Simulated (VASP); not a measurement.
Set up this calculation in VASP 6.6.1, as the native input.

```yaml
Task: relaxation of cell and atoms
Functional: PBE
Potentials_or_basis: VASP PAW PBE potentials, release 64 (Zn, Au)
Cutoff: 600 eV
k_mesh: 6 × 6 × 6
Occupations: gaussian, width 0.1 eV
Spin: no spin polarisation
Dipole_correction: no
Further_INCAR_settings: ALGO = Normal; EDIFF = 1e-07; IBRION = 2; EDIFFG = -0.04; NSW = 90; ISIF = 3
```

The structure of ZnAu lies in POSCAR:

```
ZnAu
1.0
    3.2774334204      0.0000000000      0.0000000000
   -1.6387167102      2.8383406013      0.0000000000
    0.0000000000      0.0000000000      3.1966400814
Zn Au
1 1
Direct
    0.0000000000      0.0000000000      0.0000000000
    0.6666666667      0.3333333333      0.5000000000
```

One way to write it, as run:

INCAR

```
SYSTEM = ZnAu
  PREC = Accurate
  ENCUT = 600
  EDIFF = 1E-7
  ISMEAR = 0
  SIGMA = 0.1
  LREAL = .False.
  LASPH = .True.
  NELM = 100
  ALGO = Normal
  ISIF = 3
  LWAVE = .False.
  LCHARG = .False.
  GGA = PE
  IBRION = 2
  NSW = 90
  EDIFFG = -0.04
```

KPOINTS

```
regular mesh
0
Gamma
  6 6 6
  0 0 0
```

Potentials or basis: VASP PAW PBE potentials, release 64 (Zn, Au).

Launch:

```sh
$ cat potpaw_PBE.64/Zn/POTCAR potpaw_PBE.64/Au/POTCAR > POTCAR
$ mpirun -np 1 vasp_std > vasp.out
```

It gave:

The relaxed volume is 18.12 Å³/atom. The relaxed cell is a = 3.483 Å, b = 3.483 Å, c = 3.449 Å, α = 90.00°, β = 90.00°, γ = 120.00° and the space group after relaxing (to 0.1 Å) is P-6m2 (No. 187). The energy gained by relaxing is 262.0 meV/atom. The ionic steps are 4. The pressure after relaxing is 0.1 GPa. The band gap on the k mesh is zero (an odd number of electrons rules out a gap without spin polarisation).

Caveat: the k points lie up to 0.35 Å⁻¹ apart in the final cell, too coarse for converged energies and pressures of a metal; the volume moved by over 15 % at a fixed basis, so the end points are rough; spin-orbit coupling is left out, which moves the levels of the heavy elements.

It took 79 s on 1 thread of Oxide Virtual Turin-like Processor, with other jobs on the host, peak memory 0.14 GiB.
